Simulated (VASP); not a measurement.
# Pd: single point with PBEsol

The system is Pd.

```
Pd
1.0
     4.93085    0.00000    0.00000
     0.00000    4.93085    0.00000
     0.00000    0.00000    4.93085
Pd
8
Cartesian
  4.9309 0.0000 0.0000
  2.4654 2.4654 2.4654
  1.2327 4.9309 2.4654
  3.6981 4.9309 2.4654
  2.4654 1.2327 4.9309
  2.4654 3.6981 4.9309
  0.0000 2.4654 1.2327
  0.0000 2.4654 3.6981
```

```yaml
Program: VASP 6.6.1
Task: single point
Functional: PBEsol
Potentials_or_basis: VASP PAW PBE potentials, release 64 (Pd)
Cutoff: 500 eV
k_mesh: 5 × 5 × 5
Occupations: fermi-dirac, width 0.1 eV
Spin: no spin polarisation
```

| Property | Result |
| --- | --- |
| Pressure | -0.4 GPa |
| Band gap on the k mesh | zero (bands 40 and 41 overlap by 0.27 eV) |

Levels at points of the mesh, in eV from the Fermi level:
```
           k point  band 36  band 37  band 38  band 39  band 40  band 41  band 42  band 43  band 44  band 45
(0.00, 0.00, 0.00)    -0.26    -0.26    -0.26     0.03     0.03     0.03     2.44     2.44     2.44     4.05
```

It took 54 s on 1 thread of Intel Xeon 8481C, on a shared host, peak memory 0.21 GiB.

Caveat: the PAW data sets were made with another functional, which shifts forces and pressure a little.
